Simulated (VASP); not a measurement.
Input of a VASP 6.6.1 run:

Contents of INCAR:

```
PREC = Accurate
ENCUT = 520
EDIFF = 1E-6
ISMEAR = 0
SIGMA = 0.15
LREAL = False
LASPH = True
NELM = 100
ALGO = Normal
ISIF = 2
LWAVE = False
LCHARG = True
GGA = PE
LELF = True
LVHAR = True
NBANDS = 14
```

The input KPOINTS:

```
regular mesh
0
Gamma
  18 18 10
```

File POSCAR:

```
Re
1.0
    2.8211000000      0.0000000000      0.0000000000
   -1.4105500000      2.4431442666      0.0000000000
    0.0000000000      0.0000000000      4.1255000000
Re
2
Direct
    0.3333333333      0.6666666667      0.2500000000
    0.6666666667      0.3333333333      0.7500000000
```

Potentials or basis: VASP PAW PBE potentials, release 64 (Re).

Launch:

```sh
$ cat potpaw_PBE.64/Re/POTCAR > POTCAR
$ mpirun -np 1 vasp_std > vasp.out
```

(1) Estimate the pressure.

(2) What does it give for the band gap on the k mesh?

Answers

(1) 24.3 GPa.

(2) zero (bands 7 and 8 overlap by 3.41 eV).

Caveat: the stress differs along the axes, from 10 to 52 GPa; spin-orbit coupling is left out, which moves the levels of the heavy elements.

Timing: the PBE single point behind this (2 atoms in its input) took 28 s of wall time on one MPI rank of Intel Xeon 6975P-C (Granite Rapids). The host was shared with other jobs.
